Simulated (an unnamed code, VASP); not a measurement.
**EuSb in VASP and in the unnamed code**

The input INCAR:

```
SYSTEM = EuSb
  ALGO = Normal
  EDIFF = 1E-6
  ENCUT = 520
  GGA = PS
  ISIF = 2
  ISMEAR = 0
  ISPIN = 2
  LASPH = .TRUE.
  LCHARG = .FALSE.
  LMAXMIX = 6
  LORBIT = 11
  LREAL = .FALSE.
  LWAVE = .FALSE.
  MAGMOM = 7.19 0
  NBANDS = 22
  NELM = 150
  PREC = Accurate
  SIGMA = 0.05
```

Contents of KPOINTS:

```
k-points
0
G
  8 8 8
  0 0 0
```

Contents of POSCAR:

```
EuSb
1.0
    0.0000000000      3.5601293014      3.5601293014
    3.5601293014      0.0000000000      3.5601293014
    3.5601293014      3.5601293014      0.0000000000
Eu Sb
1 1
Direct
    0.0070222169     -0.0070222169      0.0070222169
    0.2500000000      0.2500000000      0.2500000000
```

Input for the unnamed code:

```yaml
crystal:
  lattice:
    - [0.0, 3.5601293014, 3.5601293014]
    - [3.5601293014, 0.0, 3.5601293014]
    - [3.5601293014, 3.5601293014, 0.0]
  atoms:
    - { symbol: Eu, position: [0.0070222169, -0.0070222169, 0.0070222169], spin: 7.19 }
    - { symbol: Sb, position: [0.25, 0.25, 0.25] }
basis:
  ecutwfc: 420
  ecutrho_ratio: 4
kpoints:
  mp_grid: { grid: [8, 8, 8] }
hamiltonian:
  xc: pbesol
scf:
  occupations: { method: gaussian, width: 0.05 }
  lower_state_search: "off"
output:
  forces: true
  stress: true
  eigenvalues: true
  populations: true
magnetization:
  spin_polarized: true
checkpoint:
  read: start.run
  write: ck
  compress: false
  write_wavefunctions: false
  write_every: 100000
```

Alike in both runs: task single point; functional PBEsol; k mesh 8 × 8 × 8; occupations gaussian, width 0.05 eV; collinear spin.

|  | VASP | unnamed code |
| --- | --- | --- |
| version | VASP 6.6.1 | unnamed code |
| potentials or method | VASP PAW PBE potentials, release 64 (Eu, Sb), cutoff 520 eV | scalar-relativistic, plane waves, PAW |
| valence electrons in the cell | 22 | 32 |

```csv
,VASP,unnamed code,unnamed code less VASP
gap on the k mesh at the Fermi level (eV),none,none,-
pressure (GPa),0.0,0.0,+0.06
"traceless stress, the component that is largest in VASP (GPa)",0.65,0.65,-0.002
rms of the force components (eV/Å),0.102,0.102,0.0000
net moment per atom (μB),3.00,3.00,-0.001
size of the moment on the site where the two differ most (μB),6.38,6.53,+0.155
```

VASP's potentials were made for PBE, not for PBEsol. Site moments also hang on the region over which each program counts them. Atom by atom the forces differ by 0.000 eV/Å (rms over components). A gap of «none» marks a metal or a gap that the smearing closes. VASP's potentials hold 22 valence electrons a cell and the unnamed code's 32, so a difference there can come from the potentials and not from the codes.

Spin-orbit coupling is off throughout.
